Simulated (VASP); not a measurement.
Here is a VASP 6.6.1 calculation.

INCAR

```
  PREC = Accurate
  ENCUT = 600
  EDIFF = 1E-7
  ISMEAR = 0
  SIGMA = 0.2
  LREAL = F
  LASPH = T
  NELM = 120
  ALGO = Normal
  ISIF = 3
  LWAVE = F
  LCHARG = F
  GGA = PE
  IBRION = 2
  NSW = 36
  EDIFFG = -0.08
  GGA_COMPAT = F
  NELMIN = 4
```

File KPOINTS:

```
regular mesh
0
Gamma
  9 9 4
```

POSCAR

```
SiN
1.0
    2.3816510000      0.0000000000      0.0000000000
   -1.1908255000      2.0625702700      0.0000000000
    0.0000000000      0.0000000000      5.6444630800
Si N
1 1
Direct
    0.0000000000      0.0000000000      0.0000000000
    0.0000000000      0.0000000000      0.5000000000
```

Potentials or basis: VASP PAW PBE potentials, release 64 (Si, N).

Command:

```bash
$ cat potpaw_PBE.64/Si/POTCAR potpaw_PBE.64/N/POTCAR > POTCAR
$ mpirun -np 1 vasp_std > vasp.out
```

Problem. Estimate the relaxed cell.

Solution. a = 2.659 Å, b = 2.659 Å, c = 3.487 Å, α = 90.00°, β = 90.00°, γ = 120.00°.

Problem. What does it give for the space group after relaxing (to 0.1 Å)?

Solution. P6/mmm (No. 191).

Problem. Predict the relaxed volume.

Solution. 10.67 Å³/atom.

Problem. Estimate the band gap on the k mesh.

Solution. Zero (an odd number of electrons rules out a gap without spin polarisation).

Final structure:
```
Si N
1.0
     2.65893    0.00000    0.00000
    -1.32946    2.30270    0.00000
     0.00000    0.00000    3.48657
Si N
1 1
Cartesian
  0.0000 0.0000 0.0000
  0.0000 0.0000 1.7433
```

Caveat: the volume moved by over 15 % at a fixed basis, so the end points are rough; an odd number of electrons without spin polarisation forces a metal; a magnetic or distorted state may lie lower.

Run time: the PBE cell relaxation behind this (2 atoms in its input) took 2.4 min (wall time) on one MPI rank of Intel Xeon 8481C. The host was shared with other jobs, which can slow a run.
